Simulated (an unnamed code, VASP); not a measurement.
## Two plane-wave programs on Ca8CO

The input INCAR:

```
PREC = Accurate
ENCUT = 520
EDIFF = 1E-7
ISMEAR = 0
SIGMA = 0.1
LREAL = False
LASPH = True
NELM = 80
ALGO = Normal
ISIF = 2
LWAVE = False
LCHARG = False
LDIPOL = True
IDIPOL = 3
DIPOL = 0.5 0.5 0.295
GGA = PE
NBANDS = 56
```

The input KPOINTS:

```
Automatic mesh
0
Gamma
  4 4 1
```

The input POSCAR:

```
Ca8CO
1.0
    7.8132359319      0.0000000000      0.0000000000
    0.0000000000      7.8132359319      0.0000000000
    0.0000000000      0.0000000000     20.6093934330
Ca C O
8 1 1
Direct
    0.2500000000      0.2500000000      0.1940862555
    0.2500000000      0.7500000000      0.1940862555
    0.7500000000      0.2500000000      0.1940862555
    0.7500000000      0.7500000000      0.1940862555
    0.0000000000      0.0000000000      0.3206981057
    0.0000000000      0.5000000000      0.3206981057
    0.5000000000      0.0000000000      0.3206981057
    0.5000000000      0.5000000000      0.3206981057
    0.1834462693      0.7500000000      0.4468541718
    0.3165537307      0.7500000000      0.4468541718
```

Input for the unnamed code:

```yaml
crystal:
  lattice:
    - [7.8132359319, 0.0, 0.0]
    - [0.0, 7.8132359319, 0.0]
    - [0.0, 0.0, 20.609393433]
  atoms:
    - { symbol: Ca, position: [0.25, 0.25, 0.1940862555] }
    - { symbol: Ca, position: [0.25, 0.75, 0.1940862555] }
    - { symbol: Ca, position: [0.75, 0.25, 0.1940862555] }
    - { symbol: Ca, position: [0.75, 0.75, 0.1940862555] }
    - { symbol: Ca, position: [0.0, 0.0, 0.3206981057] }
    - { symbol: Ca, position: [0.0, 0.5, 0.3206981057] }
    - { symbol: Ca, position: [0.5, 0.0, 0.3206981057] }
    - { symbol: Ca, position: [0.5, 0.5, 0.3206981057] }
    - { symbol: C, position: [0.1834462693, 0.75, 0.4468541718] }
    - { symbol: O, position: [0.3165537307, 0.75, 0.4468541718] }
basis:
  ecutwfc: 420
kpoints:
  mp_grid: { grid: [4, 4, 1] }
hamiltonian:
  xc: pbe
scf:
  occupations: { method: gaussian, width: 0.1 }
output:
  forces: true
  eigenvalues: true
efield:
  axis: 3
  dipole_correction: true
  ramp_width: 0.04
```

Alike in both runs: task single point; functional PBE; k mesh 4 × 4 × 1; occupations gaussian, width 0.1 eV; no spin polarisation.

|  | VASP | unnamed code |
| --- | --- | --- |
| version | VASP 6.6.1 | unnamed code |
| potentials or method | VASP PAW PBE potentials, release 64 (Ca_sv, C, O) | scalar-relativistic, plane waves, PAW |
| plane-wave cutoff (eV) | 520 | 420 |
| valence electrons in the cell | 90 | 90 |

|  | VASP | unnamed code | unnamed code less VASP |
| --- | --- | --- | --- |
| gap on the k mesh at the Fermi level (eV) | none | none | - |
| rms of the force components (eV/Å) | 4.721 | 4.257 | -0.4646 |

Atom by atom the forces differ by 0.465 eV/Å (rms over components). A gap of «none» marks a metal or a gap that the smearing closes.

Noted on VASP's run: the standard files for N, O and F lose accuracy on very short bonds.

How long it took:

|  | unnamed code | VASP |
| --- | --- | --- |
| wall time | 23 s | not given |
| run on | 4 threads | 1 core |
| processor | Intel Xeon Platinum 8375C (Ice Lake) | Intel Xeon 6975P-C (Granite Rapids) |
| launch command | `dft run input.yaml --threads 4 --pin off --max-ram 12288MiB --backend cpu --events-out ev --progress --plain --runs-dir out` | `mpirun -np 1 vasp_std > vasp.out` |

Each run was timed once on a host shared with other jobs, which can slow it. A time includes anything else that the run computed. The unnamed code was a development build. These times show the scale of the cost.
